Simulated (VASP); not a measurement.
# Co (Im-3m) in VASP: notebook, part 2 of 2

VASP 6.6.1. Earlier steps stand in the parts before.

### 3 Density of states, PBE

POSCAR reads:

```
Co
1.0
   -1.3814792932      1.3814792932      1.3814792932
    1.3814792932     -1.3814792932      1.3814792932
    1.3814792932      1.3814792932     -1.3814792932
Co
1
Direct
    0.0000000000      0.0000000000      0.0000000000
```

INCAR.step1 reads:

```
PREC     = Accurate       # precision mode
ENCUT    = 520            # plane-wave cutoff, eV
EDIFF    = 1E-7           # SCF threshold, eV
ISMEAR   = -1             # smearing method
SIGMA    = 0.05           # smearing width, eV
LREAL    = False          # projectors in reciprocal space
LASPH    = True           # aspherical terms in the spheres
NELM     = 60             # most SCF steps
ALGO     = Normal         # electronic algorithm
ISIF     = 2              # what is computed and relaxed
LWAVE    = False          # write WAVECAR
LCHARG   = True           # write CHGCAR
LMAXMIX  = 4              # l up to which the mixer works
GGA      = PE             # functional
NBANDS   = 10             # bands
```

KPOINTS.step1 reads:

```
Automatic mesh
0
Gamma
  21 21 21
```

INCAR.step2 reads:

```
PREC     = Accurate       # precision mode
ENCUT    = 520            # plane-wave cutoff, eV
EDIFF    = 1E-7           # SCF threshold, eV
ISMEAR   = -5             # smearing method
SIGMA    = 0.05           # smearing width, eV
LREAL    = False          # projectors in reciprocal space
LASPH    = True           # aspherical terms in the spheres
NELM     = 60             # most SCF steps
ALGO     = Normal         # electronic algorithm
ISIF     = 2              # what is computed and relaxed
LWAVE    = False          # write WAVECAR
LCHARG   = False          # write CHGCAR
LMAXMIX  = 4              # l up to which the mixer works
GGA      = PE             # functional
LORBIT   = 11             # projections on sites
NEDOS    = 1001           # points of the DOS
ICHARG   = 11             # starting density
```

KPOINTS.step2 reads:

```
Automatic mesh
0
Gamma
  32 32 32
```

Potentials or basis: VASP PAW PBE potentials, release 64 (Co).

Started as:

```
$ cat potpaw_PBE.64/Co/POTCAR > POTCAR
$ cp INCAR.step1 INCAR
$ cp KPOINTS.step1 KPOINTS
$ mpirun -np 1 vasp_std > vasp.out
$ cp INCAR.step2 INCAR
$ cp KPOINTS.step2 KPOINTS
$ mpirun -np 1 vasp_std > vasp.out
```

OUTCAR:

```text
PREC = Accurate
   ENCUT = 520
   EDIFF = 1E-7
   ISMEAR = -5
   LREAL = False
   LASPH = True
   NELM = 60
   ISIF = 2
   GGA = PE
   LORBIT = 11
   ICHARG = 11

 ion  position               nearest neighbor table
   1  0.000  0.000  0.000-

  LATTYP: Found a body centered cubic cell.
 ALAT       =     2.7629585864

  Lattice vectors:

 A1 = (  -1.3814792932,   1.3814792932,   1.3814792932)
 A2 = (   1.3814792932,  -1.3814792932,   1.3814792932)
 A3 = (   1.3814792932,   1.3814792932,  -1.3814792932)

Analysis of symmetry for initial positions (statically):
=====================================================================
 Subroutine PRICEL returns:
 Original cell was already a primitive cell.

 Routine SETGRP: Setting up the symmetry group for a
 body centered cubic supercell.

 Subroutine GETGRP returns: Found 48 space group operations
 (whereof 48 operations were pure point group operations)
 out of a pool of 48 trial point group operations.

The static configuration has the point symmetry O_h .

Analysis of symmetry for dynamics (positions and initial velocities):
[... 169 lines left out ...]
      2       8.6754      2.00000
      3       8.6754      2.00000
      4       8.6754      2.00000
      5      10.2259      2.00000
      6      10.2259      2.00000
      7      36.5834      0.00000
      8      36.5834      0.00000
[... 243 lines left out ...]
 k-point    24 :       0.2188    0.0313   -0.0000
  band No.  band energies     occupation
      1       3.7772      2.00000
      2       8.1486      2.00000
      3       8.4841      2.00000
      4       9.8084      2.00000
      5       9.9652      2.00000
      6      10.2997      2.00000
      7      27.8062      0.00000
      8      32.7598      0.00000

 [... further k-points ...]

------------------------ aborting loop because EDIFF is reached ----------------------------------------

  FORCE on cell =-STRESS in cart. coord.  units (eV):
  Direction    XX          YY          ZZ          XY          YZ          ZX
  --------------------------------------------------------------------------------------
  -------------------------------------------------------------------------------------
  Total       -0.0407608     -0.0407608     -0.0407608      0.0000000      0.0000000      0.0000000
  in kB       -6.1924217     -6.1924217     -6.1924217      0.0000000      0.0000000      0.0000000
  external PRESSURE =      -6.1924217 kB  Pullay stress =       0.0000000 kB

 VOLUME and BASIS-vectors are now :
 -----------------------------------------------------------------------------
  energy-cutoff  :      520.00
  volume of cell :       10.55
      direct lattice vectors                 reciprocal lattice vectors
    -1.381479293  1.381479293  1.381479293     0.000000000  0.361930868  0.361930868
     1.381479293 -1.381479293  1.381479293     0.361930868  0.000000000  0.361930868
     1.381479293  1.381479293 -1.381479293     0.361930868  0.361930868  0.000000000

 POSITION                                       TOTAL-FORCE (eV/Angst)
 -----------------------------------------------------------------------------------
      0.00000      0.00000      0.00000        -0.000000      0.000000      0.000000
 -----------------------------------------------------------------------------------
    total drift:                                0.000000     -0.000000      0.000000

  FREE ENERGIE OF THE ION-ELECTRON SYSTEM (eV)
  ---------------------------------------------------
  free  energy   TOTEN  =        -6.5962301254 eV

  energy  without entropy=       -6.5962301254  energy(sigma->0) =       -6.59623013

 total charge

# of ion       s       p       d       tot
------------------------------------------
    1        0.487   0.527   7.319   8.332
```

OUTCAR.step1:

```text
PREC = Accurate
   ENCUT = 520
   EDIFF = 1E-7
   ISMEAR = -1
   LREAL = False
[... 528 lines left out ...]

 POSITION                                       TOTAL-FORCE (eV/Angst)
 -----------------------------------------------------------------------------------
      0.00000      0.00000      0.00000         0.000000     -0.000000     -0.000000
 -----------------------------------------------------------------------------------
    total drift:                                0.000000     -0.000000      0.000000

  FREE ENERGIE OF THE ION-ELECTRON SYSTEM (eV)
  ---------------------------------------------------
  free  energy   TOTEN  =        -6.6139390350 eV

  energy  without entropy=       -6.5798165424  energy(sigma->0) =       -6.59687779
```

Wall time 89 s (1 thread of AMD EPYC 7R43 (Zen 3), shared host); peak memory 0.21 GiB.

What came out:

```
Valence electrons inside the program's atomic spheres : Co 8.33
```

Levels at points of the mesh, in eV from the Fermi level:
```
           k point  band 1  band 2  band 3  band 4  band 5  band 6  band 7  band 8
(0.00, 0.00, 0.00)   -8.88   -1.79   -1.79   -1.79   -0.24   -0.24   26.11   26.11
(0.50, 0.00, 0.00)   -4.60   -2.92   -0.28   -0.04    0.44    0.93    7.78   19.22
(0.50, 0.50, 0.50)   -4.26   -4.26    0.66    0.66    0.66   10.34   10.34   10.34
```

Caveat: the run has no spin polarisation; tetrahedron occupations give inexact forces and stress in metals. Spin polarisation is off, so any magnetic state and its effect on volume and gap are missing.
